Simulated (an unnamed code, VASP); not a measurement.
## Ti: VASP beside the unnamed code

```
Ti
1.0
    -1.62589    1.54460    1.62589
     1.62589   -1.54460    1.62589
     1.62589    1.54460   -1.62589
Ti
1
Cartesian
  0.0000 0.0000 0.0000
```

Change from the starting cell: strain -0.0500 x Voigt [0, 1, 0, 0, 0, 0], atoms carried along.

Alike in both runs: task single point; functional r2SCAN; k mesh 26 × 26 × 26; occupations gaussian, width 0.15 eV; no spin polarisation.

|  | VASP | unnamed code |
| --- | --- | --- |
| version | VASP 6.6.1 | unnamed code |
| potentials or method | VASP PAW PBE potentials, release 64 (Ti_sv) | scalar-relativistic, plane waves, PAW |
| plane-wave cutoff (eV) | 520 | 500 |
| valence electrons in the cell | 12 | 12 |

|  | VASP | unnamed code | unnamed code less VASP |
| --- | --- | --- | --- |
| gap on the k mesh at the Fermi level (eV) | none | none | - |
| pressure (GPa) | 6.8 | 6.4 | -0.37 |
| traceless stress, the component that is largest in VASP (GPa) | -1.45 | -1.43 | +0.014 |

VASP's potentials were made for PBE, not for r2SCAN. A gap of «none» marks a metal or a gap that the smearing closes. The functional is the same, so the differences come from potentials, cutoffs and numerics.

Run times:

- unnamed code: 29 s of wall time on 1 thread of an Arm Neoverse V1, started by `dft run input.yaml --threads 1 --pin off --max-ram 2560MiB --backend cpu --events-out ev --progress --plain --runs-dir out`.

Each time is that of a single run on a host shared with other jobs, which can slow it. A time includes anything else that the run computed. The unnamed code was a development build. These times show the scale of the cost.
